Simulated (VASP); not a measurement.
Input of a VASP 6.6.1 run:

The input INCAR:

```
SYSTEM = C
PREC = Accurate ; ENCUT = 520
EDIFF = 1E-6 ; ISMEAR = 0
SIGMA = 0.1 ; LREAL = .FALSE.
LASPH = .TRUE. ; NELM = 120
ALGO = Normal ; ISIF = 2
LWAVE = .FALSE. ; LCHARG = .FALSE.
LDIPOL = .TRUE. ; IDIPOL = 3
DIPOL = 0.5 0.5 0.343 ; GGA = PE
IVDW = 12 ; NBANDS = 16
GGA_COMPAT = .FALSE. ; NELMDL = -8
```

File KPOINTS:

```
regular mesh
0
G
  15 15 1
  0 0 0
```

File POSCAR:

```
C
1.0
    2.4657005876      0.0000000000      0.0000000000
   -1.2328502938      2.1353593470      0.0000000000
    0.0000000000      0.0000000000     17.5000000000
C
4
Direct
    0.3333333333      0.6666666667      0.2571428571
    0.6666666667      0.3333333333      0.2571428571
    0.6666666667      0.8333333333      0.4291428571
    0.3333333333      1.1666666667      0.4291428571
```

Potentials or basis: VASP PAW PBE potentials, release 64 (C).

The run is started by

```sh
$ cat potpaw_PBE.64/C/POTCAR > POTCAR
$ mpirun -np 1 vasp_std > vasp.out
```

(1) What does it give for the dispersion energy per atom?

(2) Estimate the largest force.

Answers

(1) -0.129 eV.

(2) 0.143 eV/Å.

Caveat: the cell differs from its parent crystal (layers slid over each other).

The PBE+D3(BJ) single point behind this (4 atoms in its input) took 3.2 min of wall time on one MPI rank of Intel Xeon 8481C. The host was shared with other jobs, which can slow a run.
